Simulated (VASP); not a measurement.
# SiC (Cmm2) in VASP: a series of runs

Runs on SiC. Level: r2SCAN. Tasks: single point.

Program: VASP 6.6.1. These are calculated values, not measurements. Logs are shortened: lines on timing, memory, paths and dates and some standing lists are left out, and cuts for length are marked.

## (1) The cell of the first run

Symmetry: Cmm2, No. 35, orthorhombic system. Conventional cell: a = 6.149 Å, b = 6.149 Å, c = 4.348 Å, α = 90.00°, β = 90.00°, γ = 90.00°. Si (site symmetry mm2) has 4 C at 1.78 to 1.99 Å within 2.4 Å. Within 2.5 Å of Si (site symmetry 2) lie 4 C at 1.88 Å. Si (site symmetry mm2) has 4 C at 1.88 Å within 2.5 Å. Within 2.4 Å of C (site symmetry m) lie 4 Si at 1.78 to 1.88 Å. Within 2.5 Å of C (site symmetry m) lie 4 Si at 1.88 to 1.99 Å.

## (2) Single point, r2SCAN (atom 1 (Si) moved -0.180 Å along Cartesian [0 1 0])

POSCAR

```
SiC
1.0
    4.3480000000      0.0000000000      0.0000000000
    0.0000000000     -4.3480000000      0.0000000000
    0.0000000000      0.0000000000     -4.3480000000
Si C
4 4
Direct
    0.0000000000      0.5413983441      0.5000000000
    0.5000000000      0.0000000000      0.5000000000
    0.5000000000      0.5000000000      0.0000000000
    0.0000000000      0.0000000000      0.0000000000
    0.7500000000      0.7500000000      0.7500000000
    0.2500000000      0.2500000000      0.7500000000
    0.2500000000      0.7500000000      0.2500000000
    0.7500000000      0.2500000000      0.2500000000
```

INCAR.step1

```
  PREC = Accurate
  ENCUT = 520
  ISMEAR = 0
  SIGMA = 0.05
  LREAL = F
  LASPH = T
  NELM = 60
  NBANDS = 26
  GGA = PE
  ALGO = Normal
  EDIFF = 1E-4
  LWAVE = T
  LCHARG = F
```

INCAR.step2

```
  PREC = Accurate
  ENCUT = 520
  EDIFF = 1E-7
  ISMEAR = 0
  SIGMA = 0.05
  LREAL = F
  LASPH = T
  NELM = 60
  ALGO = Normal
  ISIF = 2
  LWAVE = F
  LCHARG = F
  METAGGA = R2SCAN
  LMIXTAU = T
  NBANDS = 26
  ISTART = 1
```

KPOINTS

```
regular mesh
0
Gamma
  6 6 6
```

Potentials or basis: VASP PAW PBE potentials, release 64 (Si, C).

Launch:

```bash
$ cat potpaw_PBE.64/Si/POTCAR potpaw_PBE.64/C/POTCAR > POTCAR
$ cp INCAR.step1 INCAR
$ mpirun -np 1 vasp_std > vasp.out
$ cp INCAR.step2 INCAR
$ mpirun -np 1 vasp_std > vasp.out
```

OUTCAR:

```text
PREC = Accurate
   ENCUT = 520
   EDIFF = 1E-7
   ISMEAR = 0
   LREAL = F
   LASPH = T
   NELM = 60
   ISIF = 2
   METAGGA = R2SCAN
   ISTART = 1

 ion  position               nearest neighbor table
   1  0.000  0.541  0.500-   5 1.78   7 1.78   6 1.99   8 1.99   2 2.95   4 2.95   4 2.95   2 2.95
                             3 3.08   3 3.08   3 3.08   3 3.08
   2  0.500  0.000  0.500-   5 1.88   6 1.88   7 1.88   8 1.88   1 2.95   1 2.95   4 3.07   3 3.07
                             4 3.07   3 3.07   3 3.07   3 3.07   4 3.07   4 3.07
   3  0.500  0.500  0.000-   5 1.88   6 1.88   7 1.88   8 1.88   2 3.07   4 3.07   2 3.07   2 3.07
                             4 3.07   2 3.07   4 3.07   4 3.07   1 3.08   1 3.08   1 3.08   1 3.08
   4  0.000  0.000  0.000-   5 1.88   6 1.88   7 1.88   8 1.88   1 2.95   1 2.95   3 3.07   2 3.07
                             2 3.07   3 3.07   2 3.07   3 3.07   2 3.07   3 3.07
   5  0.750  0.750  0.750-   1 1.78   2 1.88   3 1.88   4 1.88
   6  0.250  0.250  0.750-   2 1.88   3 1.88   4 1.88   1 1.99
   7  0.250  0.750  0.250-   1 1.78   2 1.88   3 1.88   4 1.88
   8  0.750  0.250  0.250-   2 1.88   3 1.88   4 1.88   1 1.99

  LATTYP: Found a simple cubic cell.
 ALAT       =     4.3480000000

  Lattice vectors:

 A1 = (   4.3480000000,   0.0000000000,   0.0000000000)
 A2 = (   0.0000000000,  -4.3480000000,   0.0000000000)
 A3 = (   0.0000000000,   0.0000000000,  -4.3480000000)

Analysis of symmetry for initial positions (statically):
=====================================================================
 Subroutine PRICEL returns:
 Original cell was already a primitive cell.

 Routine SETGRP: Setting up the symmetry group for a
 simple cubic supercell.

 Subroutine GETGRP returns: Found  4 space group operations
 (whereof  2 operations were pure point group operations)
 out of a pool of 48 trial point group operations.

The static configuration has the point symmetry C_2 .
 The point group associated with its full space group is C_2v.

Analysis of symmetry for dynamics (positions and initial velocities):
=====================================================================
 Subroutine PRICEL returns:
 Original cell was already a primitive cell.

 Routine SETGRP: Setting up the symmetry group for a
 simple cubic supercell.

 Subroutine GETGRP returns: Found  4 space group operations
 (whereof  2 operations were pure point group operations)
 out of a pool of 48 trial point group operations.

The dynamic configuration has the point symmetry C_2 .
 The point group associated with its full space group is C_2v.

 Subroutine INISYM returns: Found  4 space group operations
 (whereof  2 operations are pure point group operations),
 and found     1 'primitive' translations

----------------------------------------------------------------------------------------

                                     Primitive cell

  volume of cell :      82.1994

  direct lattice vectors                    reciprocal lattice vectors
     4.348000000  0.000000000  0.000000000     0.229990800  0.000000000  0.000000000
     0.000000000 -4.348000000  0.000000000     0.000000000 -0.229990800  0.000000000
     0.000000000  0.000000000 -4.348000000     0.000000000  0.000000000 -0.229990800

  length of vectors
     4.348000000  4.348000000  4.348000000     0.229990800  0.229990800  0.229990800

  position of ions in fractional coordinates (direct lattice)
     0.000000000  0.541398344  0.500000000
     0.500000000  0.000000000  0.500000000
     0.500000000  0.500000000  0.000000000
     0.000000000  0.000000000  0.000000000
     0.750000000  0.750000000  0.750000000
     0.250000000  0.250000000  0.750000000
     0.250000000  0.750000000  0.250000000
     0.750000000  0.250000000  0.250000000

  ion indices of the primitive-cell ions
   primitive index   ion index
                 1           1
                 2           2
                 3           3
                 4           4
                 5           5
                 6           6
                 7           7
                 8           8

----------------------------------------------------------------------------------------

 KPOINTS: regular mesh

Automatic generation of k-mesh.
 Grid dimensions read from file:
 generate k-points for:    6    6    6

 Generating k-lattice:

  Cartesian coordinates                     Fractional coordinates (reciprocal lattice)
     0.038331800  0.000000000  0.000000000     0.166666667  0.000000000  0.000000000
     0.000000000 -0.038331800  0.000000000     0.000000000  0.166666667  0.000000000
     0.000000000  0.000000000 -0.038331800     0.000000000  0.000000000  0.166666667

  Length of vectors
     0.038331800  0.038331800  0.038331800

  Shift w.r.t. Gamma in fractional coordinates (k-lattice)
     0.000000000  0.000000000  0.000000000

 Subroutine IBZKPT returns following result:
 ===========================================

 Found     52 irreducible k-points:

 Following reciprocal coordinates:
            Coordinates               Weight
  0.000000  0.000000  0.000000      1.000000
  0.166667  0.000000  0.000000      4.000000
  0.000000  0.166667  0.000000      2.000000
  0.333333  0.000000  0.000000      4.000000
  0.000000  0.333333  0.000000      2.000000
  0.500000  0.000000  0.000000      2.000000
[... 16 lines left out ...]
  0.333333  0.000000  0.500000      4.000000
  0.500000  0.500000  0.000000      2.000000
 [... further k-points ...]
   k-points           NKPTS =     52   k-points in BZ     NKDIM =     52   number of bands    NBANDS=     26
   number of dos      NEDOS =    301   number of ions     NIONS =      8
   total plane-waves  NPLWV =  32768
   dimension x,y,z NGX =    32 NGY =   32 NGZ =   32
   dimension x,y,z NGXF=    64 NGYF=   64 NGZF=   64
   ions per type =               4   4
   NGX,Y,Z   is equivalent  to a cutoff of  12.24, 12.24, 12.24 a.u.
   NGXF,Y,Z  is equivalent  to a cutoff of  24.47, 24.47, 24.47 a.u.
 SYSTEM =  unknown system
   PREC   = accura    normal or accurate (medium, high low for compatibility)
   ISTART =      1    job   : 0-new  1-cont  2-samecut
   ICHARG =      0    charge: 1-file 2-atom 10-const
   ISPIN  =      1    spin polarized calculation?
   LNONCOLLINEAR =      F non collinear calculations
   LSORBIT =      F    spin-orbit coupling
   LASPH  =      T    aspherical Exc in radial PAW
   ENCUT  =  520.0 eV  38.22 Ry    6.18 a.u.   8.08  8.08  8.08*2*pi/ulx,y,z
   NELM   =     60;   NELMIN=  2; NELMDL=  0     # of ELM steps
   EDIFF  = 0.1E-06   stopping-criterion for ELM
   LREAL  =      F    real-space projection
   EDIFFG = 0.1E-05   stopping-criterion for IOM
   NSW    =      0    number of steps for IOM
   IBRION =     -1    ionic relax: 0-MD 1-quasi-New 2-CG
   NFREE  =      0    steps in history (QN), initial steepest desc. (CG)
   ISIF   =      2    stress and relaxation
   ISYM   =      2    0-nonsym 1-usesym 2-fastsym
   POTIM  = 0.5000    time-step for ionic-motion
   TEBEG  =    0.0;   TEEND  =   0.0 temperature during run
   PSTRESS=    0.0 pullay stress
   NELECT =      32.0000    total number of electrons
   NUPDOWN=      -1.0000    fix difference up-down
   EMIN   =  10.00;   EMAX   =-10.00  energy-range for DOS
   EFERMI =   0.00;   METHOD = LEGACY
   ISMEAR =     0;   SIGMA  =   0.05  broadening in eV -4-tet -1-fermi 0-gaus
   EFERMI_NEDOS =   21; number of points for ismear=-14 and -15
   IALGO  =     38    algorithm
   IMIX   =      4    mixing-type and parameters
     AMIX     =   0.40;   BMIX     =  1.00
     AMIX_MAG =   1.60;   BMIX_MAG =  1.00
  volume/ion in A,a.u.               =      10.27        69.34
  Fermi-wavevector in a.u.,A,eV,Ry     =   1.195369  2.258920 19.441458  1.428907
  Thomas-Fermi vector in A             =   2.331336
   LORBIT       =      0    0 simple, 1 ext, 2 COOP (PROOUT), +10 PAW based schemes
   METAGGA = R2SCAN    functional components
   LHFCALC =     F    Hartree Fock is set to
   AEXX    =    0.0000 exact exchange contribution
   IVDW    =     0    specifies the selected vdW correction
   LEPSILON=     F    determine dielectric tensor
   LRPA    =     F    only Hartree local field effects (RPA)
 non-spin polarized calculation
 Gauss-broadening in eV      SIGMA  =   0.05
  energy-cutoff  :      520.00
  volume of cell :       82.20
 maximum number of plane-waves:      2272
   NGX = 17   NGY = 17   NGZ = 17

 number of electron      32.0000007 magnetization

 Free energy of the ion-electron system (eV)
  ---------------------------------------------------
  ext. energy  EPLUGINS =         0.00000000
  ---------------------------------------------------
  free energy    TOTEN  =       -76.88017054 eV

  energy without entropy =      -76.88017054  energy(sigma->0) =      -76.88017054

 E-fermi :   8.5883     XC(G=0): -11.9651

 val. band max:        8.3294354665   @ k =   0.0000   0.0000   0.0000
 cond. band min:       9.2882987690   @ k =   0.0000   0.0000   0.0000
 fundamental gap:      0.9588633025
 Fermi energy:         8.5882644441

 k-point     1 :       0.0000    0.0000    0.0000
  band No.  band energies     occupation
      1      -8.2256      2.00000
      2      -3.4290      2.00000
      3      -3.0836      2.00000
      4      -2.7442      2.00000
      5      -0.0755      2.00000
      6      -0.0490      2.00000
[... 18 lines left out ...]
     25      16.0737      0.00000
     26      16.0970      0.00000

 k-point     2 :       0.1667    0.0000    0.0000
  band No.  band energies     occupation
      1      -8.0377      2.00000
      2      -4.0556      2.00000
      3      -3.0321      2.00000
      4      -2.9238      2.00000
      5       0.0855      2.00000
      6       0.1695      2.00000
[... 18 lines left out ...]
     25      16.5254      0.00000
[... 608 lines left out ...]
     25      17.2936      0.00000
     26      17.5210      0.00000

 k-point    24 :       0.5000    0.5000    0.0000
  band No.  band energies     occupation
      1      -5.5436      2.00000
      2      -5.3307      2.00000
      3      -4.8084      2.00000
      4      -4.6038      2.00000
      5       1.4392      2.00000
      6       1.7790      2.00000
[... 18 lines left out ...]
     25      17.6958      0.00000
     26      17.7712      0.00000

 [... further k-points ...]

------------------------ aborting loop because EDIFF is reached ----------------------------------------

  FORCE on cell =-STRESS in cart. coord.  units (eV):
  Direction    XX          YY          ZZ          XY          YZ          ZX
  --------------------------------------------------------------------------------------
  -------------------------------------------------------------------------------------
  Total        1.5265565      0.4363610      1.5265565      0.0000000      0.0000000      1.5099565
  in kB       29.7546509      8.5052667     29.7546509      0.0000000      0.0000000     29.4310940
  external PRESSURE =      22.6715228 kB  Pullay stress =       0.0000000 kB

 VOLUME and BASIS-vectors are now :
 -----------------------------------------------------------------------------
  energy-cutoff  :      520.00
  volume of cell :       82.20
      direct lattice vectors                 reciprocal lattice vectors
     4.348000000  0.000000000  0.000000000     0.229990800  0.000000000  0.000000000
     0.000000000 -4.348000000  0.000000000     0.000000000 -0.229990800  0.000000000
     0.000000000  0.000000000 -4.348000000     0.000000000  0.000000000 -0.229990800

 POSITION                                       TOTAL-FORCE (eV/Angst)
 -----------------------------------------------------------------------------------
      0.00000     -2.35400     -2.17400        -0.000000      4.689269      0.000000
      2.17400      0.00000     -2.17400        -0.000000     -1.031305      0.000000
      2.17400     -2.17400      0.00000        -0.000000      0.864419      0.000000
      0.00000      0.00000      0.00000        -0.000000     -1.031305      0.000000
      3.26100     -3.26100     -3.26100        -0.702064     -1.005393     -0.702064
      1.08700     -1.08700     -3.26100        -0.302272     -0.740146      0.302272
      1.08700     -3.26100     -1.08700         0.702064     -1.005393      0.702064
      3.26100     -1.08700     -1.08700         0.302272     -0.740146     -0.302272
 -----------------------------------------------------------------------------------
    total drift:                               -0.000000     -0.000076     -0.000000

  FREE ENERGIE OF THE ION-ELECTRON SYSTEM (eV)
  ---------------------------------------------------
  free  energy   TOTEN  =       -76.8801705369 eV

  energy  without entropy=      -76.8801705369  energy(sigma->0) =      -76.88017054
```

Wall time 4.6 min (1 thread of AMD EPYC 7R13 (Zen 3), shared host); peak memory 0.2 GiB.

Results:

```yaml
Free_energy: -76.8802 eV
Pressure: 2.3 GPa
Largest_force: 4.689 eV/Å
Band_gap_on_the_k_mesh: 0.96 eV
```

Forces in eV/Å, atoms in the order of the input:
```
Si   0.000  4.689  0.000
Si   0.000 -1.031  0.000
Si   0.000  0.864  0.000
Si   0.000 -1.031  0.000
C   -0.702 -1.005 -0.702
C   -0.302 -0.740  0.302
C    0.702 -1.005  0.702
C    0.302 -0.740 -0.302
```

Stress tensor (GPa, compression positive):
```
2.98 0.00 2.94
0.00 0.85 0.00
2.94 0.00 2.98
```

Caveat: the cell differs from its parent crystal (atom 1 (Si) moved -0.180 Å along Cartesian [0 1 0]); the PAW data sets were made with another functional, which shifts forces and pressure a little.

## (3) Single point, r2SCAN (atom 1 (Si) moved +0.270 Å along Cartesian [0 1 0])

POSCAR, as its differences from that of step 2:

```diff
@@ -8,3 +8,3 @@
 Direct
-    0.0000000000      0.5413983441      0.5000000000
+    0.0000000000      0.4379024839      0.5000000000
     0.5000000000      0.0000000000      0.5000000000
```

INCAR.step1

```
ALGO = Normal
EDIFF = 1E-4
ENCUT = 520
GGA = PE
ISMEAR = 0
LASPH = T
LCHARG = F
LREAL = F
LWAVE = T
NBANDS = 26
NELM = 80
PREC = Accurate
SIGMA = 0.05
```

INCAR.step2

```
ALGO = Normal
EDIFF = 1E-7
ENCUT = 520
ISIF = 2
ISMEAR = 0
ISTART = 1
LASPH = T
LCHARG = F
LMIXTAU = T
LREAL = F
LWAVE = F
METAGGA = R2SCAN
NBANDS = 26
NELM = 80
PREC = Accurate
SIGMA = 0.05
```

KPOINTS

```
k-points
0
Gamma
  6 6 6
```

Potentials or basis: VASP PAW PBE potentials, release 64 (Si, C).

Launch:

```bash
$ cat potpaw_PBE.64/Si/POTCAR potpaw_PBE.64/C/POTCAR > POTCAR
$ cp INCAR.step1 INCAR
$ mpirun -np 1 vasp_std > vasp.out
$ cp INCAR.step2 INCAR
$ mpirun -np 1 vasp_std > vasp.out
```

It took 5.2 min on 1 thread of AMD EPYC 7R13 (Zen 3), shared host; peak memory 0.2 GiB.

It converged, with:

```yaml
Free_energy: -76.3602 eV
Pressure: 3.6 GPa
Largest_force: 6.835 eV/Å
Band_gap_on_the_k_mesh: 0.56 eV
```

Forces in eV/Å, atoms in the order of the input:
```
Si   0.000 -6.835  0.000
Si   0.000  1.527  0.000
Si   0.000 -1.269  0.000
Si   0.000  1.527  0.000
C    0.339  0.979  0.339
C    1.225  1.545 -1.225
C   -0.339  0.979 -0.339
C   -1.225  1.545  1.225
```

Stress tensor (GPa, compression positive):
```
 5.24  0.00 -4.72
 0.00  0.45  0.00
-4.72  0.00  5.24
```

Levels at points of the mesh, in eV from the valence-band top:
| k point | band 12 | band 13 | band 14 | band 15 | band 16 | band 17 | band 18 | band 19 | band 20 | band 21 |
| --- | --- | --- | --- | --- | --- | --- | --- | --- | --- | --- |
| (0.00, 0.00, 0.00) | -3.62 | -3.49 | -0.66 | -0.38 | 0.00 | 0.56 | 1.19 | 1.96 | 4.02 | 4.42 |
| (0.50, 0.00, 0.00) | -3.81 | -2.47 | -2.45 | -2.27 | -2.20 | 3.90 | 3.91 | 5.19 | 5.36 | 6.39 |
| (0.00, 0.50, 0.00) | -3.84 | -3.40 | -2.98 | -2.03 | -1.59 | 3.69 | 4.39 | 4.79 | 5.80 | 6.17 |
| (0.50, 0.50, 0.00) | -4.35 | -1.94 | -1.78 | -1.45 | -1.30 | 4.95 | 5.32 | 5.75 | 6.15 | 8.32 |
| (0.50, 0.00, 0.50) | -4.80 | -2.62 | -2.12 | -1.35 | -0.79 | 5.36 | 5.44 | 5.62 | 5.77 | 8.55 |
| (0.50, 0.50, 0.50) | -1.58 | -1.51 | -1.25 | -1.19 | -0.53 | 5.19 | 5.45 | 5.46 | 5.63 | 6.62 |

Caveat: the cell differs from its parent crystal (atom 1 (Si) moved +0.270 Å along Cartesian [0 1 0]); the cell stands under pressure; semilocal functionals underestimate gaps, and a narrow one can read as zero; the PAW data sets were made with another functional, which shifts forces and pressure a little.
